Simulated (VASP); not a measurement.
# LaO (Pm-3m) in VASP: single point with RPBE

Aim: the single point of LaO with RPBE.

Program: VASP 6.6.1. These are calculated values, not measurements. Logs are shortened: lines on timing, memory, paths and dates and some standing lists are left out, and cuts for length are marked.

**1. The cell of the first run**

Symmetry: Pm-3m, No. 221, cubic system. Conventional cell: a = 3.160 Å, b = 3.160 Å, c = 3.160 Å, α = 90.00°, β = 90.00°, γ = 90.00°. Within 3.6 Å of La (site symmetry m-3m) lie 8 O at 2.74 Å and 6 La at 3.16 Å. O (site symmetry m-3m) has 8 La at 2.74 Å and 6 O at 3.16 Å within 3.6 Å.

**2. Single point, RPBE**

File INCAR:

```
SYSTEM = LaO
PREC     = Accurate       ! precision mode
ENCUT    = 600            ! plane-wave cutoff, eV
EDIFF    = 1E-6           ! SCF threshold, eV
ISMEAR   = 0              ! smearing method
SIGMA    = 0.05           ! smearing width, eV
LREAL    = .False.        ! projectors in reciprocal space
LASPH    = .True.         ! aspherical terms in the spheres
NELM     = 200            ! most SCF steps
ALGO     = Normal         ! electronic algorithm
ISIF     = 2              ! what is computed and relaxed
LWAVE    = .False.        ! write WAVECAR
LCHARG   = .True.         ! write CHGCAR
GGA      = RP             ! functional
LELF     = .True.         ! ELF
LVHAR    = .True.       
NBANDS   = 16             ! bands
GGA_COMPAT= .False.      
LMAXMIX  = 6              ! l up to which the mixer works
```

File KPOINTS:

```
regular mesh
0
Gamma
  12 12 12
  0 0 0
```

File POSCAR:

```
LaO
1.0
    3.1601056253      0.0000000000      0.0000000000
    0.0000000000      3.1601056253      0.0000000000
    0.0000000000      0.0000000000      3.1601056253
La O
1 1
Direct
    0.0000000000      0.0000000000      0.0000000000
    0.5000000000      0.5000000000      0.5000000000
```

Potentials or basis: VASP PAW PBE potentials, release 64 (La, O).

The run is started by

```sh
cat potpaw_PBE.64/La/POTCAR potpaw_PBE.64/O/POTCAR > POTCAR
mpirun -np 1 vasp_std > vasp.out
```

OUTCAR:

```text
SYSTEM = LaO
   PREC = Accurate
   ENCUT = 600
   EDIFF = 1E-6
   ISMEAR = 0
   LREAL = .False.
   LASPH = .True.
   NELM = 200
   ISIF = 2
   GGA = RP

 ion  position               nearest neighbor table
   1  0.000  0.000  0.000-   2 2.74   2 2.74   2 2.74   2 2.74   2 2.74   2 2.74   2 2.74   2 2.74

   2  0.500  0.500  0.500-   1 2.74   1 2.74   1 2.74   1 2.74   1 2.74   1 2.74   1 2.74   1 2.74

  LATTYP: Found a simple cubic cell.
 ALAT       =     3.1601056253

  Lattice vectors:

 A1 = (   3.1601056253,   0.0000000000,   0.0000000000)
 A2 = (   0.0000000000,   3.1601056253,   0.0000000000)
 A3 = (   0.0000000000,   0.0000000000,   3.1601056253)

Analysis of symmetry for initial positions (statically):
=====================================================================
 Subroutine PRICEL returns:
 Original cell was already a primitive cell.

 Routine SETGRP: Setting up the symmetry group for a
 simple cubic supercell.

 Subroutine GETGRP returns: Found 48 space group operations
 (whereof 48 operations were pure point group operations)
 out of a pool of 48 trial point group operations.

The static configuration has the point symmetry O_h .

Analysis of symmetry for dynamics (positions and initial velocities):
=====================================================================
 Subroutine PRICEL returns:
 Original cell was already a primitive cell.

 Routine SETGRP: Setting up the symmetry group for a
 simple cubic supercell.

 Subroutine GETGRP returns: Found 48 space group operations
 (whereof 48 operations were pure point group operations)
 out of a pool of 48 trial point group operations.

The dynamic configuration has the point symmetry O_h .

 Subroutine INISYM returns: Found 48 space group operations
 (whereof 48 operations are pure point group operations),
 and found     1 'primitive' translations

----------------------------------------------------------------------------------------

                                     Primitive cell

  volume of cell :      31.5577

  direct lattice vectors                    reciprocal lattice vectors
     3.160105625  0.000000000  0.000000000     0.316445119  0.000000000  0.000000000
     0.000000000  3.160105625  0.000000000     0.000000000  0.316445119  0.000000000
     0.000000000  0.000000000  3.160105625     0.000000000  0.000000000  0.316445119

  length of vectors
     3.160105625  3.160105625  3.160105625     0.316445119  0.316445119  0.316445119

  position of ions in fractional coordinates (direct lattice)
     0.000000000  0.000000000  0.000000000
     0.500000000  0.500000000  0.500000000

  ion indices of the primitive-cell ions
   primitive index   ion index
                 1           1
                 2           2

----------------------------------------------------------------------------------------

 KPOINTS: regular mesh

Automatic generation of k-mesh.
 Grid dimensions read from file:
 generate k-points for:   12   12   12

 Generating k-lattice:

  Cartesian coordinates                     Fractional coordinates (reciprocal lattice)
     0.026370427  0.000000000  0.000000000     0.083333333  0.000000000  0.000000000
     0.000000000  0.026370427  0.000000000     0.000000000  0.083333333  0.000000000
     0.000000000  0.000000000  0.026370427     0.000000000  0.000000000  0.083333333

  Length of vectors
     0.026370427  0.026370427  0.026370427

  Shift w.r.t. Gamma in fractional coordinates (k-lattice)
     0.000000000  0.000000000  0.000000000

 Subroutine IBZKPT returns following result:
 ===========================================

 Found     84 irreducible k-points:

 Following reciprocal coordinates:
            Coordinates               Weight
  0.000000  0.000000  0.000000      1.000000
  0.083333  0.000000  0.000000      6.000000
  0.166667  0.000000  0.000000      6.000000
  0.250000  0.000000  0.000000      6.000000
  0.333333  0.000000  0.000000      6.000000
  0.416667  0.000000  0.000000      6.000000
[... 16 lines left out ...]
  0.333333  0.333333  0.000000     12.000000
  0.416667  0.333333  0.000000     24.000000
 [... further k-points ...]
   k-points           NKPTS =     84   k-points in BZ     NKDIM =     84   number of bands    NBANDS=     16
   number of dos      NEDOS =    301   number of ions     NIONS =      2
   total plane-waves  NPLWV =  21952
   dimension x,y,z NGX =    28 NGY =   28 NGZ =   28
   dimension x,y,z NGXF=    56 NGYF=   56 NGZF=   56
   ions per type =               1   1
   NGX,Y,Z   is equivalent  to a cutoff of  14.73, 14.73, 14.73 a.u.
   NGXF,Y,Z  is equivalent  to a cutoff of  29.46, 29.46, 29.46 a.u.
 SYSTEM =  LaO
   PREC   = accura    normal or accurate (medium, high low for compatibility)
   ISTART =      0    job   : 0-new  1-cont  2-samecut
   ICHARG =      2    charge: 1-file 2-atom 10-const
   ISPIN  =      1    spin polarized calculation?
   LNONCOLLINEAR =      F non collinear calculations
   LSORBIT =      F    spin-orbit coupling
   LASPH  =      T    aspherical Exc in radial PAW
   ENCUT  =  600.0 eV  44.10 Ry    6.64 a.u.   6.31  6.31  6.31*2*pi/ulx,y,z
   NELM   =    200;   NELMIN=  2; NELMDL= -5     # of ELM steps
   EDIFF  = 0.1E-05   stopping-criterion for ELM
   LREAL  =      F    real-space projection
   EDIFFG = 0.1E-04   stopping-criterion for IOM
   NSW    =      0    number of steps for IOM
   IBRION =     -1    ionic relax: 0-MD 1-quasi-New 2-CG
   NFREE  =      0    steps in history (QN), initial steepest desc. (CG)
   ISIF   =      2    stress and relaxation
   ISYM   =      2    0-nonsym 1-usesym 2-fastsym
   POTIM  = 0.5000    time-step for ionic-motion
   TEBEG  =    0.0;   TEEND  =   0.0 temperature during run
   PSTRESS=    0.0 pullay stress
   NELECT =      17.0000    total number of electrons
   NUPDOWN=      -1.0000    fix difference up-down
   EMIN   =  10.00;   EMAX   =-10.00  energy-range for DOS
   EFERMI =   0.00;   METHOD = LEGACY
   ISMEAR =     0;   SIGMA  =   0.05  broadening in eV -4-tet -1-fermi 0-gaus
   EFERMI_NEDOS =   21; number of points for ismear=-14 and -15
   IALGO  =     38    algorithm
   IMIX   =      4    mixing-type and parameters
     AMIX     =   0.40;   BMIX     =  1.00
     AMIX_MAG =   1.60;   BMIX_MAG =  1.00
  volume/ion in A,a.u.               =      15.78       106.48
  Fermi-wavevector in a.u.,A,eV,Ry     =   1.332057  2.517223 24.141856  1.774376
  Thomas-Fermi vector in A             =   2.461021
   LORBIT       =      0    0 simple, 1 ext, 2 COOP (PROOUT), +10 PAW based schemes
   GGA     = RP    functional components
   LHFCALC =     F    Hartree Fock is set to
   AEXX    =    0.0000 exact exchange contribution
   IVDW    =     0    specifies the selected vdW correction
   LEPSILON=     F    determine dielectric tensor
   LRPA    =     F    only Hartree local field effects (RPA)
 non-spin polarized calculation
 Gauss-broadening in eV      SIGMA  =   0.05
  energy-cutoff  :      600.00
  volume of cell :       31.56
 maximum number of plane-waves:      1074
 NGX is ok and might be reduce to    28
   NGX = 13   NGY = 13   NGZ = 13

 number of electron      16.9999996 magnetization

 Free energy of the ion-electron system (eV)
  ---------------------------------------------------
  ext. energy  EPLUGINS =         0.00000000
  ---------------------------------------------------
  free energy    TOTEN  =       -13.54335653 eV

  energy without entropy =      -13.54110228  energy(sigma->0) =      -13.54222940

 E-fermi :  11.9900     XC(G=0): -11.3642

 val. band max:       11.9882614720   @ k =   0.3333   0.2500   0.0833
 cond. band min:      11.9907982469   @ k =   0.2500   0.0000   0.0000
 fundamental gap:      0.0025367750
 Fermi energy:        11.9899777121

 k-point     1 :       0.0000    0.0000    0.0000
  band No.  band energies     occupation
      1     -21.8945      2.00000
      2      -7.3403      2.00000
      3      -4.1724      2.00000
      4      -4.1724      2.00000
      5      -4.1724      2.00000
      6       8.1619      2.00000
[... 8 lines left out ...]
     15      14.1873      0.00000
     16      14.1873      0.00000

 k-point     2 :       0.0833    0.0000    0.0000
  band No.  band energies     occupation
      1     -21.8672      2.00000
      2      -7.4349      2.00000
      3      -4.2399      2.00000
      4      -4.1476      2.00000
      5      -4.1476      2.00000
      6       7.9226      2.00000
[... 8 lines left out ...]
     15      14.1818      0.00000
     16      14.1833      0.00000

 k-point     3 :       0.1667    0.0000    0.0000
  band No.  band energies     occupation
      1     -21.7915      2.00000
      2      -7.7107      2.00000
      3      -4.3807      2.00000
      4      -4.0788      2.00000
      5      -4.0788      2.00000
      6       7.3706      2.00000
[... 8 lines left out ...]
     15      14.1733      0.00000
     16      14.1734      0.00000

 k-point     4 :       0.2500    0.0000    0.0000
  band No.  band energies     occupation
      1     -21.6846      2.00000
      2      -8.1165      2.00000
      3      -4.4928      2.00000
      4      -3.9823      2.00000
      5      -3.9823      2.00000
      6       6.7416      2.00000
[... 8 lines left out ...]
     15      14.1801      0.00000
     16      14.1801      0.00000
[... 324 lines left out ...]
 k-point    22 :       0.5000    0.2500    0.0000
  band No.  band energies     occupation
      1     -21.2680      2.00000
      2      -8.4236      2.00000
      3      -5.3028      2.00000
      4      -5.2415      2.00000
      5      -3.6360      2.00000
      6       6.6634      2.00000
[... 8 lines left out ...]
     15      13.9622      0.00000
     16      14.2955      0.00000

 k-point    23 :       0.3333    0.3333    0.0000
  band No.  band energies     occupation
      1     -21.2751      2.00000
      2      -8.0616      2.00000
      3      -6.0395      2.00000
      4      -4.9784      2.00000
      5      -3.6450      2.00000
      6       6.6581      2.00000
[... 8 lines left out ...]
     15      13.9410      0.00000
     16      14.2635      0.00000

 k-point    24 :       0.4167    0.3333    0.0000
  band No.  band energies     occupation
      1     -21.1973      2.00000
      2      -8.0218      2.00000
      3      -6.0966      2.00000
      4      -5.4084      2.00000
      5      -3.5845      2.00000
      6       6.8660      2.00000
[... 8 lines left out ...]
     15      13.9986      0.00000
     16      14.1026      0.00000

 [... further k-points ...]
[... 5 lines left out ...]
  --------------------------------------------------------------------------------------
  -------------------------------------------------------------------------------------
  Total        0.5554163      0.5554163      0.5554163      0.0000000      0.0000000     -0.0000000
  in kB       28.1983947     28.1983947     28.1983947      0.0000000      0.0000000     -0.0000000
  external PRESSURE =      28.1983947 kB  Pullay stress =       0.0000000 kB

 VOLUME and BASIS-vectors are now :
 -----------------------------------------------------------------------------
  energy-cutoff  :      600.00
  volume of cell :       31.56
      direct lattice vectors                 reciprocal lattice vectors
     3.160105625  0.000000000  0.000000000     0.316445119  0.000000000  0.000000000
     0.000000000  3.160105625  0.000000000     0.000000000  0.316445119  0.000000000
     0.000000000  0.000000000  3.160105625     0.000000000  0.000000000  0.316445119

 POSITION                                       TOTAL-FORCE (eV/Angst)
 -----------------------------------------------------------------------------------
      0.00000      0.00000      0.00000         0.000000      0.000000      0.000000
      1.58005      1.58005      1.58005         0.000000      0.000000      0.000000
 -----------------------------------------------------------------------------------
    total drift:                                0.000000      0.000000      0.000000

  FREE ENERGIE OF THE ION-ELECTRON SYSTEM (eV)
  ---------------------------------------------------
  free  energy   TOTEN  =       -13.5433565251 eV

  energy  without entropy=      -13.5411022844  energy(sigma->0) =      -13.54222940
```

Run time: 2.5 min. Hardware: 1 thread of Intel Xeon (Emerald Rapids), shared host; peak memory 0.21 GiB.

Results:

| Property | Result |
| --- | --- |
| Free energy | -13.5434 eV |
| Pressure | 2.8 GPa |
| Band gap on the k mesh | zero (an odd number of electrons rules out a gap without spin polarisation) |

Levels at points of the mesh, in eV from the Fermi level:
```csv
k point,band 6,band 7,band 8,band 9,band 10,band 11
"(0.00, 0.00, 0.00)",-3.83,-3.83,-3.83,-2.26,-2.26,1.46
"(0.50, 0.00, 0.00)",-6.29,-4.66,-4.66,-1.18,0.71,1.15
"(0.50, 0.50, 0.00)",-4.57,-4.57,-4.16,-0.14,-0.04,1.37
"(0.50, 0.50, 0.50)",-7.01,-7.01,-7.01,1.62,1.62,1.62
```

Caveat: the PAW data sets were made with another functional, which shifts forces and pressure a little; spin-orbit coupling is left out, which moves the levels of the heavy elements; an odd number of electrons without spin polarisation forces a metal; a magnetic or distorted state may lie lower.
